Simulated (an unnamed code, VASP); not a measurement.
# Zr3Si2 in VASP and in the unnamed code

```
Zr Si
1.0
     2.08820   -2.50435    0.00000
     2.08820    2.50435    0.00000
     0.00000    0.00000    9.31250
Zr Si
3 2
Direct
  0.50000 0.50000 0.24480
  0.50000 0.50000 0.75520
  0.50000 0.50000 0.50000
  0.50000 0.50000 0.00000
  0.00000 0.00000 0.00000
```

Alike in both runs: task single point; functional PBE; k mesh 6 × 6 × 2; occupations gaussian, width 0.1 eV; no spin polarisation.

```csv
,VASP,unnamed code
version,VASP 6.6.1,unnamed code
potentials or method,"VASP PAW PBE potentials, release 64 (Zr_sv, Si), cutoff 520 eV","scalar-relativistic, plane waves, PAW"
valence electrons in the cell,44,44
```

|  | VASP | unnamed code | unnamed code less VASP |
| --- | --- | --- | --- |
| gap on the k mesh at the Fermi level (eV) | none | none | - |
| pressure (GPa) | 22.1 | 22.0 | -0.11 |
| traceless stress, the component that is largest in VASP (GPa) | 20.78 | 20.41 | -0.365 |
| rms of the force components (eV/Å) | 0.155 | 0.172 | +0.0177 |

Atom by atom the forces differ by 0.018 eV/Å (rms over components). A gap of «none» marks a metal or a gap that the smearing closes.

Time and hardware:

|  | VASP | unnamed code |
| --- | --- | --- |
| wall time | not given | 4.2 s |
| run on | 1 core | 1 thread |
| processor | Intel Xeon Platinum 8259CL (Skylake/Cascade Lake) | AMD EPYC 7R43 (Zen 3) |
| launch command | `mpirun -np 1 vasp_std > vasp.out` | `dft run input.yaml --threads 1 --pin off --max-ram 2560MiB --backend cpu --events-out ev --progress --plain --runs-dir out` |

Each run was timed once on a shared host, so it is rough. A run may also have computed things that aren't shown. The unnamed code was a development build.
